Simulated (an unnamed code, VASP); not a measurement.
Two plane-wave programs on Mo

```xyz
15
Lattice="5.6993 0.0000 0.0000 -2.8496 4.9357 0.0000 0.0000 0.0000 26.9802" Properties=species:S:1:pos:R:3 pbc="T T T"
Mo    1.4248    0.8226   10.0000
Mo    0.0000    3.2905   10.0000
Mo    4.2745    0.8226   10.0000
Mo    2.8496    3.2905   10.0000
Mo    0.0000    1.6452   12.3267
Mo   -1.4248    4.1131   12.3267
Mo    2.8496    1.6452   12.3267
Mo    1.4248    4.1131   12.3267
Mo    0.0198    0.0114   14.6267
Mo   -1.4248    2.4679   14.4961
Mo    2.8299    0.0114   14.6267
Mo    1.4248    2.4450   14.6267
Mo    0.0216    3.3029   16.6350
Mo    4.2745    0.7977   16.6350
Mo    2.8281    3.3029   16.6350
```

Change from the starting cell: Mo vacancy.

Alike in both runs: task single point; functional PBE; k mesh 12 × 12 × 1; occupations gaussian, width 0.1 eV; no spin polarisation.

|  | VASP | unnamed code |
| --- | --- | --- |
| version | VASP 6.6.1 | unnamed code |
| potentials or method | VASP PAW PBE potentials, release 64 (Mo_sv) | scalar-relativistic, plane waves, PAW |
| plane-wave cutoff (eV) | 400 | 420 |
| valence electrons in the cell | 210 | 210 |

|  | VASP | unnamed code | unnamed code less VASP |
| --- | --- | --- | --- |
| gap on the k mesh at the Fermi level (eV) | none | none | - |
| rms of the force components (eV/Å) | 0.136 | 0.137 | +0.0009 |

Atom by atom the forces differ by 0.013 eV/Å (rms over components). A gap of «none» marks a metal or a gap that the smearing closes. The functional is the same, so the differences come from potentials, cutoffs and numerics. The unnamed code's warnings: xc potential rough in thin density.

Run times:

|  | VASP | unnamed code |
| --- | --- | --- |
| wall time | not given | 143 s |
| run on | 1 core | 4 threads |
| processor | Intel Xeon 6975P-C (Granite Rapids) | Arm Neoverse V2 |
| launch command | `mpirun -np 1 vasp_std > vasp.out` | `dft run input.yaml --threads 4 --pin off --max-ram 8847MiB --backend cpu --events-out ev --progress --plain --runs-dir out` |

Each time is that of a single run on a host shared with other jobs, which can slow it. A run may also have computed things that aren't shown. The unnamed code was a development build. These times show the scale of the cost.
